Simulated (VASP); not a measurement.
# RbSrCl3 in VASP: a series of runs, part 2 of 2

VASP 6.6.1. Earlier steps stand in the parts before.

**3. Single point, LDA (strain -0.030 along x and y, +0.000 along z)**

Contents of INCAR:

```
  ALGO = Normal
  EDIFF = 1E-6
  ENCUT = 500
  GGA = CA
  GGA_COMPAT = False
  ISIF = 2
  ISMEAR = 0
  LASPH = True
  LCHARG = True
  LELF = True
  LREAL = False
  LVHAR = True
  LWAVE = False
  NBANDS = 28
  NELM = 120
  PREC = Accurate
  SIGMA = 0.05
```

Contents of KPOINTS:

```
k-points
0
Gamma
  4 4 4
```

Contents of POSCAR:

```
RbSrCl3
1.0
    5.5254148800      0.0000000000      0.0000000000
    0.0000000000      5.5254148800      0.0000000000
    0.0000000000      0.0000000000      5.6963040000
Rb Sr Cl
1 1 3
Direct
    0.5000000000      0.5000000000      0.5000000000
    0.0000000000      0.0000000000      0.0000000000
    0.5000000000      0.0000000000      0.0000000000
    0.0000000000      0.5000000000      0.0000000000
    0.0000000000      0.0000000000      0.5000000000
```

Potentials or basis: VASP PAW LDA potentials, release 64 (Rb_sv, Sr_sv, Cl).

Launch:

```sh
cat potpaw_LDA.64/Rb_sv/POTCAR potpaw_LDA.64/Sr_sv/POTCAR potpaw_LDA.64/Cl/POTCAR > POTCAR
mpirun -np 1 vasp_std > vasp.out
```

OUTCAR:

```text
EDIFF = 1E-6
   ENCUT = 500
   GGA = CA
   ISIF = 2
   ISMEAR = 0
   LASPH = True
   LREAL = False
   NELM = 120
   PREC = Accurate

 ion  position               nearest neighbor table
   1  0.500  0.500  0.500-   5 3.91   5 3.91   5 3.91   5 3.91   4 3.97   3 3.97   4 3.97   3 3.97
                             4 3.97   3 3.97   4 3.97   3 3.97   2 4.83   2 4.83   2 4.83   2 4.83
   2  0.000  0.000  0.000-   3 2.76   4 2.76   4 2.76   3 2.76   5 2.85   5 2.85   1 4.83   1 4.83
                             1 4.83   1 4.83   1 4.83   1 4.83   1 4.83   1 4.83
   3  0.500  0.000  0.000-   2 2.76   2 2.76   1 3.97   1 3.97   1 3.97   1 3.97
   4  0.000  0.500  0.000-   2 2.76   2 2.76   1 3.97   1 3.97   1 3.97   1 3.97
   5  0.000  0.000  0.500-   2 2.85   2 2.85   1 3.91   1 3.91   1 3.91   1 3.91

  LATTYP: Found a simple tetragonal cell.
 ALAT       =     5.5254148800
 C/A-ratio  =     1.0309278351

  Lattice vectors:

 A1 = (   5.5254148800,   0.0000000000,   0.0000000000)
 A2 = (   0.0000000000,   5.5254148800,   0.0000000000)
 A3 = (   0.0000000000,   0.0000000000,   5.6963040000)

Analysis of symmetry for initial positions (statically):
=====================================================================
 Subroutine PRICEL returns:
 Original cell was already a primitive cell.

 Routine SETGRP: Setting up the symmetry group for a
 simple tetragonal supercell.

 Subroutine GETGRP returns: Found 16 space group operations
 (whereof 16 operations were pure point group operations)
 out of a pool of 16 trial point group operations.

The static configuration has the point symmetry D_4h.

Analysis of symmetry for dynamics (positions and initial velocities):
=====================================================================
 Subroutine PRICEL returns:
 Original cell was already a primitive cell.

 Routine SETGRP: Setting up the symmetry group for a
 simple tetragonal supercell.

 Subroutine GETGRP returns: Found 16 space group operations
 (whereof 16 operations were pure point group operations)
 out of a pool of 16 trial point group operations.

The dynamic configuration has the point symmetry D_4h.

 Subroutine INISYM returns: Found 16 space group operations
 (whereof 16 operations are pure point group operations),
 and found     1 'primitive' translations

----------------------------------------------------------------------------------------

                                     Primitive cell

  volume of cell :     173.9094

  direct lattice vectors                    reciprocal lattice vectors
     5.525414880  0.000000000  0.000000000     0.180981885  0.000000000  0.000000000
     0.000000000  5.525414880  0.000000000     0.000000000  0.180981885  0.000000000
     0.000000000  0.000000000  5.696304000     0.000000000  0.000000000  0.175552428

  length of vectors
     5.525414880  5.525414880  5.696304000     0.180981885  0.180981885  0.175552428

  position of ions in fractional coordinates (direct lattice)
     0.500000000  0.500000000  0.500000000
     0.000000000  0.000000000  0.000000000
     0.500000000  0.000000000  0.000000000
     0.000000000  0.500000000  0.000000000
     0.000000000  0.000000000  0.500000000

  ion indices of the primitive-cell ions
   primitive index   ion index
[... 29 lines left out ...]

 Found     18 irreducible k-points:

 Following reciprocal coordinates:
            Coordinates               Weight
  0.000000  0.000000  0.000000      1.000000
  0.250000  0.000000  0.000000      4.000000
  0.500000  0.000000  0.000000      2.000000
  0.250000  0.250000  0.000000      4.000000
  0.500000  0.250000  0.000000      4.000000
  0.500000  0.500000  0.000000      1.000000
[... 10 lines left out ...]
  0.500000  0.250000  0.500000      4.000000
  0.500000  0.500000  0.500000      1.000000
   k-points           NKPTS =     18   k-points in BZ     NKDIM =     18   number of bands    NBANDS=     28
   number of dos      NEDOS =    301   number of ions     NIONS =      5
   total plane-waves  NPLWV =  67200
   dimension x,y,z NGX =    40 NGY =   40 NGZ =   42
   dimension x,y,z NGXF=    80 NGYF=   80 NGZF=   84
   ions per type =               1   1   3
   NGX,Y,Z   is equivalent  to a cutoff of  12.04, 12.04, 12.26 a.u.
   NGXF,Y,Z  is equivalent  to a cutoff of  24.07, 24.07, 24.52 a.u.
 SYSTEM =  unknown system
   PREC   = accura    normal or accurate (medium, high low for compatibility)
   ISTART =      0    job   : 0-new  1-cont  2-samecut
   ICHARG =      2    charge: 1-file 2-atom 10-const
   ISPIN  =      1    spin polarized calculation?
   LNONCOLLINEAR =      F non collinear calculations
   LSORBIT =      F    spin-orbit coupling
   LASPH  =      T    aspherical Exc in radial PAW
   ENCUT  =  500.0 eV  36.75 Ry    6.06 a.u.  10.07 10.07 10.39*2*pi/ulx,y,z
   NELM   =    120;   NELMIN=  2; NELMDL= -5     # of ELM steps
   EDIFF  = 0.1E-05   stopping-criterion for ELM
   LREAL  =      F    real-space projection
   EDIFFG = 0.1E-04   stopping-criterion for IOM
   NSW    =      0    number of steps for IOM
   IBRION =     -1    ionic relax: 0-MD 1-quasi-New 2-CG
   NFREE  =      0    steps in history (QN), initial steepest desc. (CG)
   ISIF   =      2    stress and relaxation
   ISYM   =      2    0-nonsym 1-usesym 2-fastsym
   POTIM  = 0.5000    time-step for ionic-motion
   TEBEG  =    0.0;   TEEND  =   0.0 temperature during run
   PSTRESS=    0.0 pullay stress
   NELECT =      40.0000    total number of electrons
   NUPDOWN=      -1.0000    fix difference up-down
   EMIN   =  10.00;   EMAX   =-10.00  energy-range for DOS
   EFERMI =   0.00;   METHOD = LEGACY
   ISMEAR =     0;   SIGMA  =   0.05  broadening in eV -4-tet -1-fermi 0-gaus
   EFERMI_NEDOS =   21; number of points for ismear=-14 and -15
   IALGO  =     38    algorithm
   IMIX   =      4    mixing-type and parameters
     AMIX     =   0.40;   BMIX     =  1.00
     AMIX_MAG =   1.60;   BMIX_MAG =  1.00
  volume/ion in A,a.u.               =      34.78       234.72
  Fermi-wavevector in a.u.,A,eV,Ry     =   1.003045  1.895481 13.688818  1.006100
  Thomas-Fermi vector in A             =   2.135572
   LORBIT       =      0    0 simple, 1 ext, 2 COOP (PROOUT), +10 PAW based schemes
   GGA     = CA    functional components
   LHFCALC =     F    Hartree Fock is set to
   AEXX    =    0.0000 exact exchange contribution
   IVDW    =     0    specifies the selected vdW correction
   LEPSILON=     F    determine dielectric tensor
   LRPA    =     F    only Hartree local field effects (RPA)
 non-spin polarized calculation
 Gauss-broadening in eV      SIGMA  =   0.05
  energy-cutoff  :      500.00
  volume of cell :      173.91
 maximum number of plane-waves:      4441
   NGX = 21   NGY = 21   NGZ = 21

 number of electron      40.0000006 magnetization

 Free energy of the ion-electron system (eV)
  ---------------------------------------------------
  ext. energy  EPLUGINS =         0.00000000
  ---------------------------------------------------
  free energy    TOTEN  =       -20.80253095 eV

  energy without entropy =      -20.80253095  energy(sigma->0) =      -20.80253095

 E-fermi :  -1.2958     XC(G=0):  -7.9314

 val. band max:       -1.6172859094   @ k =   0.5000   0.5000   0.5000
 cond. band min:       2.7078329209   @ k =   0.0000   0.0000   0.0000
 fundamental gap:      4.3251188303
 Fermi energy:        -1.2957858589

 k-point     1 :       0.0000    0.0000    0.0000
  band No.  band energies     occupation
      1     -33.4571      2.00000
      2     -26.3196      2.00000
      3     -15.7512      2.00000
      4     -15.7512      2.00000
      5     -15.7087      2.00000
      6     -14.1722      2.00000
[... 547 lines left out ...]
     27       6.8820      0.00000
     28       7.6283      0.00000

------------------------ aborting loop because EDIFF is reached ----------------------------------------

  FORCE on cell =-STRESS in cart. coord.  units (eV):
  Direction    XX          YY          ZZ          XY          YZ          ZX
  --------------------------------------------------------------------------------------
  -------------------------------------------------------------------------------------
  Total       -0.6107624     -0.6107624     -2.2150200      0.0000000     -0.0000000      0.0000000
  in kB       -5.6267800     -5.6267800    -20.4063477      0.0000000     -0.0000000      0.0000000
  external PRESSURE =     -10.5533025 kB  Pullay stress =       0.0000000 kB

 VOLUME and BASIS-vectors are now :
 -----------------------------------------------------------------------------
  energy-cutoff  :      500.00
  volume of cell :      173.91
      direct lattice vectors                 reciprocal lattice vectors
     5.525414880  0.000000000  0.000000000     0.180981885  0.000000000  0.000000000
     0.000000000  5.525414880  0.000000000     0.000000000  0.180981885  0.000000000
     0.000000000  0.000000000  5.696304000     0.000000000  0.000000000  0.175552428

 POSITION                                       TOTAL-FORCE (eV/Angst)
 -----------------------------------------------------------------------------------
      2.76271      2.76271      2.84815         0.000000      0.000000      0.000000
      0.00000      0.00000      0.00000         0.000000      0.000000      0.000000
      2.76271      0.00000      0.00000         0.000000      0.000000      0.000000
      0.00000      2.76271      0.00000         0.000000      0.000000      0.000000
      0.00000      0.00000      2.84815         0.000000      0.000000      0.000000
 -----------------------------------------------------------------------------------
    total drift:                                0.000000      0.000000     -0.000000

  FREE ENERGIE OF THE ION-ELECTRON SYSTEM (eV)
  ---------------------------------------------------
  free  energy   TOTEN  =       -20.8025309506 eV

  energy  without entropy=      -20.8025309506  energy(sigma->0) =      -20.80253095
```

OSZICAR:

```text
N       E                     dE             d eps       ncg     rms          rms(c)
DAV:   1     0.267663792120E+03    0.26766E+03   -0.17492E+04  1008   0.121E+03
DAV:   2     0.159723357531E+01   -0.26607E+03   -0.25990E+03  1328   0.244E+02
DAV:   3    -0.209333445120E+02   -0.22531E+02   -0.22464E+02  1424   0.729E+01
DAV:   4    -0.216606690629E+02   -0.72732E+00   -0.72637E+00  1636   0.110E+01
DAV:   5    -0.216733043226E+02   -0.12635E-01   -0.12634E-01  1384   0.128E+00    0.210E+01
DAV:   6    -0.209802460280E+02    0.69306E+00   -0.12688E+00  1228   0.438E+00    0.135E+01
DAV:   7    -0.208284566716E+02    0.15179E+00   -0.73812E-01  1364   0.361E+00    0.137E+00
DAV:   8    -0.208067326255E+02    0.21724E-01   -0.12051E-01  1312   0.140E+00    0.361E-01
DAV:   9    -0.208030919450E+02    0.36407E-02   -0.78799E-03  1352   0.420E-01    0.158E-01
DAV:  10    -0.208025640504E+02    0.52789E-03   -0.13194E-03  1652   0.152E-01    0.825E-02
DAV:  11    -0.208025307018E+02    0.33349E-04   -0.18895E-04  1424   0.649E-02    0.233E-02
DAV:  12    -0.208025309548E+02   -0.25301E-06   -0.22891E-05  1496   0.209E-02    0.108E-02
DAV:  13    -0.208025309506E+02    0.42246E-08   -0.17849E-06  1096   0.630E-03
   1 F= -.20802531E+02 E0= -.20802531E+02  d E =-.881558E-21
```

It took 72 s on 1 thread of Intel Xeon 8481C, shared host; peak memory 0.25 GiB.

What came out:

- Free energy: -20.8025 eV
- Pressure: -1.1 GPa
- Band gap on the k mesh: 4.33 eV (least direct gap 4.53 eV)

Stress tensor (GPa, compression positive):
```
-0.56  0.00  0.00
 0.00 -0.56  0.00
 0.00  0.00 -2.04
```

Levels at points of the mesh, in eV from the valence-band top:
```tsv
k point	band 18	band 19	band 20	band 21	band 22	band 23
(0.00, 0.00, 0.00)	-0.23	-0.20	-0.20	4.33	5.73	5.73
(0.50, 0.00, 0.00)	-0.59	-0.32	-0.29	6.03	6.07	6.33
(0.50, 0.50, 0.00)	-0.65	-0.65	-0.01	6.95	7.18	7.18
(0.00, 0.00, 0.50)	-0.60	-0.29	-0.29	5.96	5.99	6.40
(0.50, 0.00, 0.50)	-0.71	-0.64	-0.04	6.89	7.03	7.16
(0.50, 0.50, 0.50)	-0.03	-0.03	0.00	6.11	6.90	6.90
```

Caveat: the cell differs from its parent crystal (strain -0.030 along x and y, +0.000 along z). A k mesh can miss the band edges.
